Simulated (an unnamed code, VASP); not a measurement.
**InB: VASP beside the unnamed code**

Contents of POSCAR:

```
InB
1.0
    0.0000000000      2.5736410000      2.5736410000
    2.5736410000      0.0000000000      2.5736410000
    2.5736410000      2.5736410000      0.0000000000
B In
1 1
Direct
    0.5000000000      0.5000000000      0.5000000000
    0.0000000000      0.0000000000      0.0000000000
```

Contents of INCAR.step1:

```
SYSTEM = InB
PREC = Accurate ; ENCUT = 550
ISMEAR = -1 ; SIGMA = 0.1
LREAL = .False. ; LASPH = .True.
NELM = 120 ; NBANDS = 15
GGA = PE ; ALGO = Normal
EDIFF = 1E-5 ; LWAVE = .True.
LCHARG = .False. ; GGA_COMPAT = .False.
```

File INCAR.step2:

```
SYSTEM = InB
PREC = Accurate ; ENCUT = 550
EDIFF = 1E-6 ; ISMEAR = -1
SIGMA = 0.1 ; LREAL = .False.
LASPH = .True. ; NELM = 120
ALGO = Normal ; ISIF = 2
LWAVE = .False. ; LCHARG = .False.
METAGGA = R2SCAN ; LMIXTAU = .True.
NBANDS = 15 ; ISTART = 1
GGA_COMPAT = .False.
```

KPOINTS

```
Automatic mesh
0
Gamma
  6 6 6
  0 0 0
```

Input for the unnamed code:

```yaml
crystal:
  lattice:
    - [0.0, 2.573641, 2.573641]
    - [2.573641, 0.0, 2.573641]
    - [2.573641, 2.573641, 0.0]
  atoms:
    - { symbol: B, position: [0.5, 0.5, 0.5] }
    - { symbol: In, position: [0.0, 0.0, 0.0] }
  symmetry: { tolerance: 0.0003 }
kpoints:
  mp_grid: { grid: [6, 6, 6], shift: [0, 0, 0] }
magnetization:
  spin_polarized: false
scf:
  occupations: { method: fermi_dirac }
hamiltonian:
  pseudopotentials: { kind: paw }
  xc: r2scan
basis:
  ecutwfc: "800 eV"
output:
  forces: true
  stress: true
  eigenvalues: true
```

Alike in both runs: task single point; functional r2SCAN; k mesh 6 × 6 × 6; no spin polarisation.

|  | VASP | unnamed code |
| --- | --- | --- |
| version | VASP 6.6.1 | unnamed code |
| potentials or method | VASP PAW PBE potentials, release 64 (B, In_d) | PAW plane waves |
| plane-wave cutoff (eV) | 550 | 800 |
| occupations | fermi-dirac, width 0.1 eV | fermi-dirac |
| valence electrons in the cell | 16 | 16 |

```csv
,VASP,unnamed code,unnamed code less VASP
gap on the k mesh at the Fermi level (eV),none,none,-
pressure (GPa),-7.1,-7.2,-0.07
```

VASP's potentials were made for PBE, not for r2SCAN. A gap of «none» marks a metal or a gap that the smearing closes.

Time and hardware:

|  | VASP | unnamed code |
| --- | --- | --- |
| wall time | not given | 3.5 s |
| run on | 1 core | 1 thread |
| processor | AMD EPYC 7571 | Intel Xeon Platinum 8375C (Ice Lake) |
| launch command | `mpirun -np 1 vasp_std > vasp.out` | `dft run input.yaml --threads 1 --pin off --max-ram 2560MiB --backend cpu --events-out ev --progress --plain --runs-dir out` |

Each time is that of a single run on a host shared with other jobs, which can slow it. A run may also have computed things that aren't shown. The unnamed code was a development build.
